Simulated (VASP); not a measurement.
Input of a VASP 6.6.1 run:

INCAR

```
SYSTEM = CsGeBr3
PREC = Accurate
ENCUT = 500
EDIFF = 1E-6
ISMEAR = 0
SIGMA = 0.1
LREAL = .False.
LASPH = .True.
NELM = 120
ALGO = Normal
ISIF = 2
LWAVE = .False.
LCHARG = .True.
GGA = CA
LELF = .True.
LVHAR = .True.
NBANDS = 30
GGA_COMPAT = .False.
```

The input KPOINTS:

```
regular mesh
0
Gamma
  4 4 4
  0 0 0
```

POSCAR

```
CsGeBr3
1.0
    5.5333271400      0.0000000000      0.0000000000
    0.0000000000      5.5333271400      0.0000000000
    0.0000000000      0.0000000000      5.5333271400
Cs Ge Br
1 1 3
Direct
    0.0000000000      0.0000000000      0.0000000000
    0.5000000000      0.5000000000      0.5000000000
    0.5000000000      0.5000000000      0.0000000000
    0.5000000000      0.0000000000      0.5000000000
    0.0000000000      0.5000000000      0.5000000000
```

Potentials or basis: VASP PAW LDA potentials, release 64 (Cs_sv, Ge_d, Br).

Command:

```console
$ cat potpaw_LDA.64/Cs_sv/POTCAR potpaw_LDA.64/Ge_d/POTCAR potpaw_LDA.64/Br/POTCAR > POTCAR
$ mpirun -np 1 vasp_std > vasp.out
```

**Question.** What does it give for the band gap on the k mesh?

**Answer.** 0.50 eV.

**Question.** What does it give for the pressure?

**Answer.** -1.9 GPa.

Caveat: spin-orbit coupling is left out, which moves the levels of the heavy elements. A k mesh can miss the band edges.

Run time: the LDA single point behind this (5 atoms in its input) took 65 s of wall time on one MPI rank of Intel Xeon 8481C. The host was shared with other jobs, which can slow a run.
